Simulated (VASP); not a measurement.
# Ga (Cmce) in VASP: notebook, part 2 of 2

VASP 6.6.1. Earlier steps stand in the parts before.

**5. Single point, PBE**

File INCAR:

```
ALGO = Normal
EDIFF = 1E-6
ENCUT = 520
GGA = PE
ISIF = 2
ISMEAR = -1
LASPH = T
LCHARG = T
LELF = T
LREAL = F
LVHAR = T
LWAVE = F
NBANDS = 34
NELM = 60
PREC = Accurate
SIGMA = 0.1
```

File KPOINTS:

```
k-points
0
Gamma
  4 4 4
```

File POSCAR:

```
Ga
1.0
    2.3107968683     -3.8729233244      0.0000000000
    2.3107968683      3.8729233244      0.0000000000
    0.0000000000      0.0000000000      4.5463111460
Ga
4
Direct
    0.8442122196      0.1557877804      0.0839449706
    0.6557877804      0.3442122196      0.5839449706
    0.1557877804      0.8442122196      0.9160550294
    0.3442122196      0.6557877804      0.4160550294
```

Potentials or basis: VASP PAW PBE potentials, release 64 (Ga_d).

Launch:

```bash
cat potpaw_PBE.64/Ga_d/POTCAR > POTCAR
mpirun -np 1 vasp_std > vasp.out
```

OUTCAR:

```text
EDIFF = 1E-6
   ENCUT = 520
   GGA = PE
   ISIF = 2
   ISMEAR = -1
   LASPH = T
   LREAL = F
   NELM = 60
   PREC = Accurate

 ion  position               nearest neighbor table
   1  0.844  0.156  0.084-   3 2.53   2 2.70   2 2.70   4 2.76   4 2.76   3 2.84   3 2.84
   2  0.656  0.344  0.584-   4 2.53   1 2.70   1 2.70   3 2.76   3 2.76   4 2.84   4 2.84
   3  0.156  0.844  0.916-   1 2.53   4 2.70   4 2.70   2 2.76   2 2.76   1 2.84   1 2.84
   4  0.344  0.656  0.416-   2 2.53   3 2.70   3 2.70   1 2.76   1 2.76   2 2.84   2 2.84

  LATTYP: Found a base centered orthorhombic cell.
 ALAT       =     4.6215937366
 B/A-ratio  =     1.6760120189
 C/A-ratio  =     0.9837106862

  Lattice vectors:

 A1 = (   2.3107968683,  -3.8729233244,   0.0000000000)
 A2 = (   2.3107968683,   3.8729233244,   0.0000000000)
 A3 = (   0.0000000000,   0.0000000000,   4.5463111460)

Analysis of symmetry for initial positions (statically):
=====================================================================
 Subroutine PRICEL returns:
 Original cell was already a primitive cell.

[... 170 lines left out ...]

 E-fermi :   4.6833     XC(G=0): -10.4658

 val. band max:        4.6726873566   @ k =   0.2500   0.2500   0.0000
 cond. band min:       4.6994611076   @ k =   0.0000   0.0000   0.5000
 fundamental gap:      0.0267737510
 Fermi energy:         4.6832959151

 k-point     1 :       0.0000    0.0000    0.0000
  band No.  band energies     occupation
      1     -10.3858      2.00000
      2     -10.3848      2.00000
      3     -10.3663      2.00000
      4     -10.3472      2.00000
      5     -10.3126      2.00000
      6     -10.2948      2.00000
[... 766 lines left out ...]
     33      13.3533      0.00000
     34      13.3533      0.00000

------------------------ aborting loop because EDIFF is reached ----------------------------------------

  FORCE on cell =-STRESS in cart. coord.  units (eV):
  Direction    XX          YY          ZZ          XY          YZ          ZX
  --------------------------------------------------------------------------------------
  -------------------------------------------------------------------------------------
  Total        0.0927094      0.0127137     -0.1510726      0.0000000      0.0000000      0.0000000
  in kB        1.8253434      0.2503182     -2.9744480      0.0000000      0.0000000      0.0000000
  external PRESSURE =      -0.2995955 kB  Pullay stress =       0.0000000 kB

 VOLUME and BASIS-vectors are now :
 -----------------------------------------------------------------------------
  energy-cutoff  :      520.00
  volume of cell :       81.37
      direct lattice vectors                 reciprocal lattice vectors
     2.310796868 -3.872923324  0.000000000     0.216375575 -0.129101446  0.000000000
     2.310796868  3.872923324  0.000000000     0.216375575  0.129101446  0.000000000
     0.000000000  0.000000000  4.546311146     0.000000000  0.000000000  0.219958548

 POSITION                                       TOTAL-FORCE (eV/Angst)
 -----------------------------------------------------------------------------------
      2.31080     -2.66622      0.38164         0.000000      0.161046      0.017503
      2.31080     -1.20671      2.65480         0.000000     -0.161046      0.017503
      2.31080      2.66622      4.16467         0.000000     -0.161046     -0.017503
      2.31080      1.20671      1.89152         0.000000      0.161046     -0.017503
 -----------------------------------------------------------------------------------
    total drift:                                0.000000      0.000000     -0.000000

  FREE ENERGIE OF THE ION-ELECTRON SYSTEM (eV)
  ---------------------------------------------------
  free  energy   TOTEN  =       -11.7432596851 eV

  energy  without entropy=      -11.7130107277  energy(sigma->0) =      -11.72813521
```

OSZICAR:

```text
N       E                     dE             d eps       ncg     rms          rms(c)
DAV:   1     0.356876751147E+03    0.35688E+03   -0.25376E+04  1444   0.285E+03
DAV:   2     0.315235167197E+02   -0.32535E+03   -0.31739E+03  1484   0.535E+02
DAV:   3    -0.104704069953E+02   -0.41994E+02   -0.41508E+02  1614   0.150E+02
DAV:   4    -0.118023167190E+02   -0.13319E+01   -0.13255E+01  1690   0.298E+01
DAV:   5    -0.118292351263E+02   -0.26918E-01   -0.26908E-01  1834   0.436E+00    0.234E+00
DAV:   6    -0.117569828787E+02    0.72252E-01   -0.18626E-01  1824   0.569E+00    0.130E+00
DAV:   7    -0.117438620778E+02    0.13121E-01   -0.55200E-02  2010   0.246E+00    0.304E-01
DAV:   8    -0.117431026576E+02    0.75942E-03   -0.13281E-02  1528   0.124E+00    0.475E-02
DAV:   9    -0.117432477689E+02   -0.14511E-03   -0.93995E-04  1640   0.305E-01    0.239E-02
DAV:  10    -0.117432584609E+02   -0.10692E-04   -0.19283E-04  1644   0.148E-01    0.642E-03
DAV:  11    -0.117432599234E+02   -0.14625E-05   -0.37215E-05  1668   0.696E-02    0.432E-03
DAV:  12    -0.117432596851E+02    0.23831E-06   -0.92234E-06  1610   0.346E-02
   1 F= -.11743260E+02 E0= -.11728135E+02  d E =-.302490E-01
```

stdout:

```text
POSCAR found type information on POSCAR Ga
 POSCAR found :  1 types and       4 ions
 scaLAPACK will be used
 LDA part: xc-table for (Slater+PW92), standard interpolation
 POSCAR, INCAR and KPOINTS ok, starting setup
 FFT: planning ... GRIDC
 FFT: planning ... GRID_SOFT
 FFT: planning ... GRID
 WAVECAR not read
 entering main loop
```

Run time: 31 s. Hardware: 1 thread of Intel Xeon Platinum 8488C (Sapphire Rapids), shared host; peak memory 0.21 GiB.

What came out:

```
Free energy            : -11.7433 eV
Pressure               : 0.0 GPa
Largest force          : 0.162 eV/Å
Band gap on the k mesh : zero (band 26 reaches 4.96 eV, above the bottom of band 27 at 3.65 eV)
```

Forces in eV/Å, atoms in the order of the input:
```
Ga   0.000  0.161  0.018
Ga   0.000 -0.161  0.018
Ga   0.000 -0.161 -0.018
Ga   0.000  0.161 -0.018
```

Stress tensor (GPa, compression positive):
```
 0.18  0.00  0.00
 0.00  0.03  0.00
 0.00  0.00 -0.30
```

Caveat: the k points lie up to 0.40 Å⁻¹ apart.

**6. Single point, PBE**

File INCAR:

```
SYSTEM = Ga
PREC = Accurate
ENCUT = 520
EDIFF = 1E-6
ISMEAR = -1
SIGMA = 0.1
LREAL = .FALSE.
LASPH = .TRUE.
NELM = 100
ALGO = Normal
ISIF = 2
LWAVE = .FALSE.
LCHARG = .TRUE.
GGA = PE
LELF = .TRUE.
LVHAR = .TRUE.
NBANDS = 34
```

File KPOINTS:

```
regular mesh
0
G
  5 5 4
  0 0 0
```

POSCAR is that of step 5.

Potentials or basis: VASP PAW PBE potentials, release 64 (Ga_d).

Launch:

```bash
cat potpaw_PBE.64/Ga_d/POTCAR > POTCAR
mpirun -np 1 vasp_std > vasp.out
```

It took 39 s on 1 thread of Intel Xeon Platinum 8488C (Sapphire Rapids), shared host; peak memory 0.22 GiB.

It converged, with:

```yaml
Free_energy: -11.7300 eV
Pressure: -0.1 GPa
Largest_force: 0.089 eV/Å
Band_gap_on_the_k_mesh: zero (band 26 reaches 5.07 eV, above the bottom of band 27 at 3.76 eV)
```

Forces in eV/Å, atoms in the order of the input:
```
Ga   0.000  0.088  0.016
Ga   0.000 -0.088  0.016
Ga   0.000 -0.088 -0.016
Ga   0.000  0.088 -0.016
```

Stress tensor (GPa, compression positive):
```
-0.46  0.00  0.00
 0.00 -0.21  0.00
 0.00  0.00  0.41
```

Levels at points of the mesh, in eV from the Fermi level:
```tsv
k point	band 24	band 25	band 26	band 27	band 28	band 29
(0.00, 0.00, 0.00)	-2.01	-1.67	-0.65	0.88	0.92	1.03
(0.00, 0.00, 0.50)	-0.45	0.01	0.01	0.06	0.06	2.07
```

**7. Overview**

```csv
k mesh,gap on the mesh (eV),pressure (GPa),largest force (eV/Å)
2 × 2 × 2,none,5.0,0.88
3 × 3 × 3,-,0.5,0.15
4 × 4 × 4,none,0.0,0.16
5 × 5 × 4,none,-0.1,0.09
```

Alike in all rows: task single point; level PBE; potentials or basis VASP PAW PBE potentials, release 64 (Ga_d); no spin polarisation; cell as given; cutoff (eV) 520; smearing fermi-dirac 0.1 eV.

Caveats: some runs use coarse meshes.

Total energies depend on the potentials used, so only differences within one code and one set of settings carry meaning.
